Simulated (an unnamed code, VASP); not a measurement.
**Two plane-wave programs on CaZnBr4**

```
Ca Zn Br
1.0
     4.82545   -4.86716    0.00000
     4.82545    4.86716    0.00000
     0.00000    0.00000    4.31859
Ca Zn Br
1 1 4
Direct
  0.50000 0.50000 0.50000
  0.00000 0.00000 0.00000
  0.79590 0.20410 0.50000
  0.30724 0.30724 0.00000
  0.69276 0.69276 0.00000
  0.20410 0.79590 0.50000
```

Change from the starting cell: species swapped into the CaPbI4 type (Cmmm, No. 65).

Alike in both runs: task relaxation of cell and atoms; functional PBE; k mesh 4 × 4 × 4; occupations gaussian, width 0.1 eV; no spin polarisation.

```csv
,VASP,unnamed code
version,VASP 6.6.1,unnamed code
potentials or method,"VASP PAW PBE potentials, release 64 (Ca_sv, Zn, Br)","scalar-relativistic, plane waves, PAW"
plane-wave cutoff (eV),500,420
valence electrons in the cell,50,50
```

VASP gave:

| Property | Result |
| --- | --- |
| gap on the k mesh at the Fermi level, each at its own relaxed structure (eV) | 2.07 |
| relaxed volume (Å³/atom) | 30.13 |
| relaxed length of the cell vector where the two differ most in proportion (Å) | 4.084 |

Task: What did the unnamed code give for the same quantities?

Result: gap on the k mesh at the Fermi level, each at its own relaxed structure (eV): 2.05; relaxed volume (Å³/atom): 30.14; relaxed length of the cell vector where the two differ most in proportion (Å): 4.098.

How long it took:

- unnamed code: 33 s of wall time on 1 thread of an AMD EPYC 7B13 (Zen 3), started by `dft run input.yaml --threads 1 --pin off --max-ram 2560MiB --backend cpu --events-out ev --progress --plain --runs-dir out`.

Each time is that of a single run on a host shared with other jobs, which can slow it. The unnamed code's time covers its whole relaxation, of 5 steps. The unnamed code was a development build.
